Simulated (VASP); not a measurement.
Wanted: the native input for a VASP 6.6.1 run.

```yaml
Task: single point
Functional: PBE
Dispersion: D3(BJ)
Potentials_or_basis: VASP PAW PBE potentials, release 64 (Nb_sv, Te)
Cutoff: 400 eV
k_mesh: 15 × 15 × 1
Occupations: gaussian, width 0.1 eV
Spin: no spin polarisation
Dipole_correction: yes
Further_INCAR_settings: ALGO = Normal; EDIFF = 1e-06; NBANDS = 20; NELMDL = -8
```

The structure of NbTe2 lies in POSCAR:

```
NbTe2
1.0
    3.5940000000      0.0000000000      0.0000000000
   -1.7970000000      3.1124953012      0.0000000000
    0.0000000000      0.0000000000     32.0000000000
Nb Te
1 2
Direct
    0.0000000000      0.0000000000      0.5000000000
    0.3333333333      0.6666666667      0.5566093750
    0.6666666667      0.3333333333      0.4433906250
```

These files were run (other wordings do the same):

INCAR

```
ALGO = Normal
DIPOL = 0.5 0.5 0.500
EDIFF = 1E-6
ENCUT = 400
GGA = PE
GGA_COMPAT = False
IDIPOL = 3
ISIF = 2
ISMEAR = 0
IVDW = 12
LASPH = True
LCHARG = False
LDIPOL = True
LREAL = False
LWAVE = False
NBANDS = 20
NELM = 120
NELMDL = -8
PREC = Accurate
SIGMA = 0.1
```

KPOINTS

```
k-points
0
Gamma
  15 15 1
```

Potentials or basis: VASP PAW PBE potentials, release 64 (Nb_sv, Te).

Launch:

```console
$ cat potpaw_PBE.64/Nb_sv/POTCAR potpaw_PBE.64/Te/POTCAR > POTCAR
$ mpirun -np 1 vasp_std > vasp.out
```

It gave:

```json
{
 "Largest force": "0.753 eV/Å",
 "Band gap on the k mesh": "zero (an odd number of electrons rules out a gap without spin polarisation)",
 "Dispersion energy per atom": "-0.402 eV"
}
```

Caveat: spin-orbit coupling is left out, which moves the levels of the heavy elements; an odd number of electrons without spin polarisation forces a metal; a magnetic or distorted state may lie lower.

It took 3.2 min on 1 thread of Intel Xeon 8481C, with other jobs on the host, peak memory 0.39 GiB.
